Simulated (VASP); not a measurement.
## MnO2: single point with PBE

Crystal: MnO2.

```
Mn O
1.0
     2.87732    0.00000    0.00000
    -1.43866    2.49183    0.00000
     0.00000    0.00000    5.55340
Mn O
1 2
Direct
  0.00000 0.00000 0.00000
  0.33333 0.66667 0.17194
  0.66667 0.33333 0.82806
```

- Program: VASP 6.6.1
- Task: single point
- Functional: PBE
- Potentials or basis: VASP PAW PBE potentials, release 64 (Mn_sv, O)
- Cutoff: 700 eV
- k mesh: 14 × 14 × 6
- Occupations: gaussian, width 0.05 eV
- Spin: collinear spin, ferromagnetic start
- Starting moments: [2.77, 0.0, 0.0] μB

```yaml
Pressure: -0.5 GPa
Largest_force: 0.017 eV/Å
Band_gap_on_the_k_mesh: 1.03 eV (least direct gap 1.08 eV)
Net_moment: 3.00 μB per cell
Site_moments: Mn +2.74; O +0.04 μB
Valence_electrons_inside_the_program's_atomic_spheres: Mn 12.75; O 4.99
```

Forces on the atoms (eV/Å):
```
Mn   0.000  0.000  0.000
O    0.000  0.000 -0.017
O    0.000  0.000  0.017
```

Stress tensor (GPa, compression positive):
```
-0.47  0.00  0.00
 0.00 -0.47  0.00
 0.00  0.00 -0.59
```

Levels at points of the mesh, in eV from the valence-band top:
Spin up:
| k point | band 12 | band 13 | band 14 | band 15 | band 16 | band 17 | band 18 | band 19 |
| --- | --- | --- | --- | --- | --- | --- | --- | --- |
| (0.00, 0.00, 0.00) | -1.44 | -1.25 | -1.25 | -0.17 | 2.99 | 2.99 | 6.63 | 10.19 |
| (0.50, 0.00, 0.00) | -1.97 | -1.72 | -1.64 | -0.90 | 2.24 | 2.84 | 11.52 | 12.37 |
| (0.00, 0.00, 0.50) | -1.83 | -1.25 | -1.25 | -0.05 | 3.00 | 3.00 | 8.14 | 8.65 |
| (0.50, 0.00, 0.50) | -1.84 | -1.72 | -1.65 | -0.93 | 2.24 | 2.83 | 11.09 | 12.44 |
Spin down:
| k point | band 9 | band 10 | band 11 | band 12 | band 13 | band 14 | band 15 | band 16 |
| --- | --- | --- | --- | --- | --- | --- | --- | --- |
| (0.00, 0.00, 0.00) | -4.79 | -1.29 | -1.20 | -1.20 | 1.03 | 1.03 | 2.60 | 4.28 |
| (0.50, 0.00, 0.00) | -4.02 | -2.86 | -2.60 | -1.80 | 1.31 | 1.77 | 2.06 | 3.73 |
| (0.00, 0.00, 0.50) | -4.64 | -1.70 | -1.21 | -1.21 | 1.03 | 1.03 | 2.67 | 4.29 |
| (0.50, 0.00, 0.50) | -4.02 | -2.84 | -2.59 | -1.67 | 1.30 | 1.77 | 2.06 | 3.72 |

Wall time 6.6 min on 1 thread of Intel(R) Xeon(R) Platinum 8488C (Sapphire Rapids), with other jobs on the host, peak memory 0.41 GiB.

Caveat: a cell with one magnetic atom can't hold antiferromagnetic order, which such compounds often take. A k mesh can miss the band edges.
